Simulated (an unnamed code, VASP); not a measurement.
## B: VASP beside the unnamed code

```
B
1.0
     1.42644    0.82356    4.14677
    -1.42644    0.82356    4.14677
     0.00000   -1.64712    4.14677
B
4
Cartesian
  0.0000 0.0000 11.6154
  0.0000 0.0000 2.4631
  0.0000 0.0000 9.9772
  0.0000 0.0000 0.8249
```

Alike in both runs: functional r2SCAN; k mesh 12 × 12 × 12; occupations gaussian, width 0.1 eV; no spin polarisation.

The unnamed code relaxed the structure, and its values are those at the end. VASP's run is a single point on that final structure, the one shown.

|  | VASP | unnamed code |
| --- | --- | --- |
| version | VASP 6.6.1 | unnamed code |
| potentials or method | VASP PAW PBE potentials, release 64 (B) | scalar-relativistic, plane waves, PAW |
| plane-wave cutoff (eV) | 550 | 500 |
| valence electrons in the cell | 12 | 12 |

|  | VASP | unnamed code | unnamed code less VASP |
| --- | --- | --- | --- |
| gap on the k mesh at the Fermi level (eV) | none | none | - |
| pressure (GPa) | 0.2 | 0.0 | -0.15 |
| rms of the force components (eV/Å) | 0.015 | 0.001 | -0.0134 |

VASP's potentials were made for PBE, not for r2SCAN. A gap of «none» marks a metal or a gap that the smearing closes. With one functional, cell and mesh, what is left measures potentials, basis and numerics.

Time and hardware:

- unnamed code: 5.2 min of wall time on 1 thread of an Arm Neoverse V2, started by `dft run input.yaml --threads 1 --pin off --max-ram 2560MiB --backend cpu --events-out ev --progress --plain --runs-dir out`.

Each time is that of a single run on a host shared with other jobs, which can slow it. The unnamed code's time covers its whole relaxation, of 22 steps. The unnamed code was a development build.
